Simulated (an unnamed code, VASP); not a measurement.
**One calculation of Co, two programs**

INCAR

```
ALGO = Normal
EDIFF = 1E-6
ENCUT = 690
GGA_COMPAT = False
ISIF = 2
ISMEAR = -1
ISPIN = 2
LASPH = True
LCHARG = True
LELF = True
LMAXMIX = 4
LORBIT = 11
LREAL = False
LVHAR = True
LWAVE = False
MAGMOM = 1.683
NBANDS = 18
NELM = 200
PREC = Accurate
SIGMA = 0.05
```

KPOINTS

```
k-points
0
Gamma
  18 18 18
```

File POSCAR:

```
Co
1.0
   -1.3290687759      1.3290687759      1.3290687759
    1.3290687759     -1.3290687759      1.3290687759
    1.3290687759      1.3290687759     -1.3290687759
Co
1
Direct
    0.0000000000      0.0000000000      0.0000000000
```

Input for the unnamed code:

```yaml
crystal:
  lattice:
    - [-1.3290687759, 1.3290687759, 1.3290687759]
    - [1.3290687759, -1.3290687759, 1.3290687759]
    - [1.3290687759, 1.3290687759, -1.3290687759]
  atoms:
    - { symbol: Co, position: [0.0, 0.0, 0.0], spin: 1.683 }
hamiltonian:
  xc: lda
  pseudopotentials:
    kind: paw
    paw:
      Co: "pseudopotentials/Co.paw"
basis:
  ecutwfc: 420
  fft_grid_basis: typed
kpoints:
  mp_grid: { grid: [18, 18, 18], shift: [0, 0, 0] }
magnetization:
  spin_polarized: true
scf:
  occupations: { method: fermi_dirac, width: 0.05 }
  lower_state_search: "off"
output:
  stress: true
```

Alike in both runs: task single point; functional LDA; k mesh 18 × 18 × 18; occupations fermi-dirac, width 0.05 eV; collinear spin.

|  | VASP | unnamed code |
| --- | --- | --- |
| version | VASP 6.6.1 | unnamed code |
| potentials or method | VASP PAW LDA potentials, release 64 (Co_sv) | plane waves (420 eV) with PAW, scalar-relativistic |
| plane-wave cutoff (eV) | 690 | 420 |
| valence electrons in the cell | 17 | 17 |

|  | VASP | unnamed code | unnamed code less VASP |
| --- | --- | --- | --- |
| pressure (GPa) | 25.2 | 26.9 | +1.73 |
| net moment per atom (μB) | 1.57 | 1.60 | +0.031 |
| size of the moment on the site where the two differ most (μB) | 1.59 | 1.63 | +0.042 |

The unnamed code warns that its potentials were made for another functional, while VASP's fit it. LDA's correlation is that of Perdew and Zunger in VASP and of Perdew and Wang (1992) in the unnamed code. Site moments also hang on the region over which each program counts them.

How long it took:

|  | unnamed code | VASP |
| --- | --- | --- |
| wall time | 2.4 s | not given |
| run on | 2 threads | 1 core |
| processor | Intel Xeon 6975P-C (Granite Rapids) | Intel Xeon Platinum 8259CL (Skylake/Cascade Lake) |
| launch command | not recorded | `mpirun -np 1 vasp_std > vasp.out` |

Each time is that of a single run on a shared host, so it is rough. A run may also have computed things that aren't shown. The unnamed code was a development build.
